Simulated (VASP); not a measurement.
The system is TlCl.

```
CELL_PARAMETERS angstrom
3.74621 0.00000 0.00000
0.00000 3.74621 0.00000
0.00000 0.00000 3.74621
ATOMIC_POSITIONS crystal
Tl 0.00000 0.00000 0.00000
Cl 0.50000 0.50000 0.50000
```

This cell differs from its parent crystal: strain -1.2%.

Program: VASP 6.6.1. Alike in all runs: task single point; potentials or basis VASP PAW PBE potentials, release 64 (Tl_d, Cl); no spin polarisation; cell as given; smearing gaussian 0.01 eV.

Order these runs on this cell by their band gap on the k mesh, lowest first.
A. level r2SCAN; k mesh 6 × 6 × 6; cutoff (eV) 550
B. level HSE06; k mesh 4 × 4 × 4; cutoff (eV) 400; grid for exact exchange (PRECFOCK) Normal; share of exact exchange 0.25; screening parameter 0.2079 1/Å
C. level PBE; k mesh 4 × 4 × 4; cutoff (eV) 500

C (1.89 eV), A (2.32 eV), B (2.62 eV).

Caveats: spin-orbit coupling is left out, which moves the levels of the heavy elements.

A k mesh can miss the band edges.

Wall times with 2 atoms in the input: PBE single point, 5.8 s; r2SCAN single point, 51 s; HSE06 single point, 5.2 min. They ran on one MPI rank of Intel Xeon Platinum 8488C (Sapphire Rapids). The times give a sense of scale, and aren't a controlled comparison. The hosts were shared, so the times are rough.
